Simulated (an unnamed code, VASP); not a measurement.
Si in VASP and in the unnamed code

INCAR

```
PREC = Accurate
ENCUT = 500
EDIFF = 1E-7
ISMEAR = 0
SIGMA = 0.02
LREAL = False
LASPH = True
NELM = 120
ALGO = Normal
ISIF = 3
LWAVE = False
LCHARG = False
IBRION = 2
NSW = 100
EDIFFG = -0.002
GGA_COMPAT = False
NELMIN = 4
```

File KPOINTS:

```
Automatic mesh
0
Gamma
  12 12 6
```

File POSCAR:

```
Si
1.0
    3.8200000000      0.0000000000      0.0000000000
   -1.9100000000      3.3082170425      0.0000000000
    0.0000000000      0.0000000000      6.3200000000
Si
4
Direct
    0.3333333333      0.6666666667      0.0000000000
    0.6666666667      0.3333333333      0.5000000000
    0.3333333333      0.6666666667      0.3740000000
    0.6666666667      0.3333333333      0.8740000000
```

Input for the unnamed code:

```yaml
crystal:
  lattice:
    - [3.82, 0.0, 0.0]
    - [-1.91, 3.3082170425, 0.0]
    - [0.0, 0.0, 6.32]
  atoms:
    - { symbol: Si, position: [0.3333333333, 0.6666666667, 0.0] }
    - { symbol: Si, position: [0.6666666667, 0.3333333333, 0.5] }
    - { symbol: Si, position: [0.3333333333, 0.6666666667, 0.374] }
    - { symbol: Si, position: [0.6666666667, 0.3333333333, 0.874] }
basis:
  ecutwfc: 420
kpoints:
  mp_grid: { grid: [12, 12, 6] }
hamiltonian:
  xc: lda
  pseudopotentials: { kind: paw, paw: { folder: soft_1 } }
scf:
  occupations: { method: gaussian, width: 0.02 }
output:
  forces: true
  stress: true
  eigenvalues: true
  write_density: true
  write_potential: true
  elf: true
  volumetric_format: npy
relax:
  adjacent_minimum: "off"
  f_tol: 0.002
  max_steps: 80
  cell: { stress_tol: 0.02 }
```

Alike in both runs: task relaxation of cell and atoms; functional LDA; k mesh 12 × 12 × 6; occupations gaussian, width 0.02 eV; no spin polarisation.

```csv
,VASP,unnamed code
version,VASP 6.6.1,unnamed code
potentials or method,"VASP PAW LDA potentials, release 64 (Si)","scalar-relativistic, plane waves, PAW"
plane-wave cutoff (eV),500,420
valence electrons in the cell,16,16
```

The unnamed code gave:

* gap on the k mesh at the Fermi level, each at its own relaxed structure (eV): 0.27
* relaxed volume (Å³/atom): 19.68
* relaxed length of the cell vector where the two differ most in proportion (Å): 3.801

Problem. Which values does VASP return?

Solution. gap on the k mesh at the Fermi level, each at its own relaxed structure (eV): 0.27; relaxed volume (Å³/atom): 19.69; relaxed length of the cell vector where the two differ most in proportion (Å): 3.803.

The unnamed code warns that its potentials were made for another functional, while VASP's fit it. LDA's correlation is that of Perdew and Zunger in VASP and of Perdew and Wang (1992) in the unnamed code.

Time and hardware:

|  | VASP | unnamed code |
| --- | --- | --- |
| wall time | not given | 8.4 s |
| run on | 1 core | 2 threads |
| processor | Intel Xeon 8259CL | AMD EPYC 7R43 (Zen 3) |
| launch command | `mpirun -np 1 vasp_std > vasp.out` | `dft run input.yaml --threads 2 --pin off --max-ram 5120MiB --backend cpu --events-out ev --progress --plain --runs-dir out` |

Each time is that of a single run on a shared host, so it is rough. The unnamed code's time covers its whole relaxation, of 4 steps. The unnamed code was a development build.
